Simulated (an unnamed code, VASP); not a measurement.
## Two plane-wave programs on Ti5WC6

```
Ti W C
1.0
     3.06342    0.00000    0.00000
    -1.53171    2.65300    0.00000
     0.00000    0.00000   15.07209
Ti W C
5 1 6
Cartesian
  1.5317 0.8843 10.0781
  0.0000 1.7687 4.9940
  1.5317 0.8843 2.4906
  0.0000 0.0000 0.0000
  0.0000 1.7687 12.5815
  0.0000 0.0000 7.5360
  0.0000 1.7687 8.7977
  1.5317 0.8843 6.2744
  0.0000 0.0000 3.7670
  0.0000 1.7687 1.2555
  1.5317 0.8843 13.8166
  0.0000 0.0000 11.3051
```

Alike in both runs: functional PBE; k mesh 12 × 12 × 4; occupations gaussian, width 0.1 eV; no spin polarisation.

The unnamed code relaxed the structure, and its values are those at the end. VASP's run is a single point on that final structure, the one shown.

|  | VASP | unnamed code |
| --- | --- | --- |
| version | VASP 6.6.1 | unnamed code |
| potentials or method | VASP PAW PBE potentials, release 64 (Ti_sv, W_sv, C) | scalar-relativistic, plane waves, PAW |
| plane-wave cutoff (eV) | 520 | 420 |
| valence electrons in the cell | 98 | 98 |

|  | VASP | unnamed code | unnamed code less VASP |
| --- | --- | --- | --- |
| gap on the k mesh at the Fermi level (eV) | none | none | - |
| pressure (GPa) | 0.4 | 0.0 | -0.34 |
| rms of the force components (eV/Å) | 0.005 | 0.002 | -0.0038 |

A gap of «none» marks a metal or a gap that the smearing closes. The functional is the same, so the differences come from potentials, cutoffs and numerics.

Spin-orbit coupling is off throughout.

Time and hardware:

- unnamed code: 6.5 min of wall time on 1 thread of an Intel Xeon at 2.5 GHz (Skylake/Cascade Lake), started by `dft run input.yaml --threads 1 --pin off --max-ram 2560MiB --backend cpu --events-out ev --progress --plain --runs-dir out`.

Each time is that of a single run on a host shared with other jobs, which can slow it. The unnamed code's time covers its whole relaxation, of 6 steps. The unnamed code was a development build.
